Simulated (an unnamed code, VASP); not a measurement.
**Ge: VASP beside the unnamed code**

Contents of INCAR:

```
PREC = Accurate
ENCUT = 520
EDIFF = 1E-7
ISMEAR = -1
SIGMA = 0.1
LREAL = F
LASPH = T
NELM = 100
ALGO = Normal
ISIF = 2
LWAVE = F
LCHARG = F
GGA = CA
NBANDS = 21
```

The input KPOINTS:

```
Automatic mesh
0
Gamma
  14 14 10
```

The input POSCAR:

```
Ge
1.0
   -2.5946217808      2.5981274063      1.4268761908
    2.5981274063     -2.5946217808      1.4268761908
    2.6093399970      2.6093399970     -1.4204556313
Ge
2
Direct
    0.9998962798      0.0001037202      1.0000000000
    0.7501037202      0.2498962798      0.5000000000
```

Input for the unnamed code:

```yaml
crystal:
  lattice:
    - [-2.5946217808, 2.5981274063, 1.4268761908]
    - [2.5981274063, -2.5946217808, 1.4268761908]
    - [2.609339997, 2.609339997, -1.4204556313]
  atoms:
    - { symbol: Ge, position: [0.9998962798, 0.0001037202, 1.0] }
    - { symbol: Ge, position: [0.7501037202, 0.2498962798, 0.5] }
hamiltonian:
  xc: lda
  pseudopotentials:
    kind: paw
    paw:
      Ge: "pseudopotentials/Ge.paw"
basis:
  ecutwfc: 420
  fft_grid_basis: typed
kpoints:
  mp_grid: { grid: [14, 14, 10], shift: [0, 0, 0] }
magnetization:
  spin_polarized: false
scf:
  occupations: { method: fermi_dirac, width: 0.1 }
  lower_state_search: "off"
output:
  stress: true
  write_density: true
  write_potential: true
  elf: true
  volumetric_format: npy
```

Alike in both runs: task single point; functional LDA; k mesh 14 × 14 × 10; occupations fermi-dirac, width 0.1 eV; no spin polarisation.

|  | VASP | unnamed code |
| --- | --- | --- |
| version | VASP 6.6.1 | unnamed code |
| potentials or method | VASP PAW LDA potentials, release 64 (Ge_d), cutoff 520 eV | plane waves (420 eV) with PAW, scalar-relativistic |
| valence electrons in the cell | 28 | 28 |

The unnamed code gave:

| Quantity | Value |
| --- | --- |
| pressure (GPa) | -5.3 |
| traceless stress, the component that is largest in VASP (GPa) | 0.46 |

Q: What did VASP give for the same quantities?

A: Pressure (GPa): -5.3; traceless stress, the component that is largest in VASP (GPa): 0.47.

LDA's correlation is that of Perdew and Zunger in VASP and of Perdew and Wang (1992) in the unnamed code.
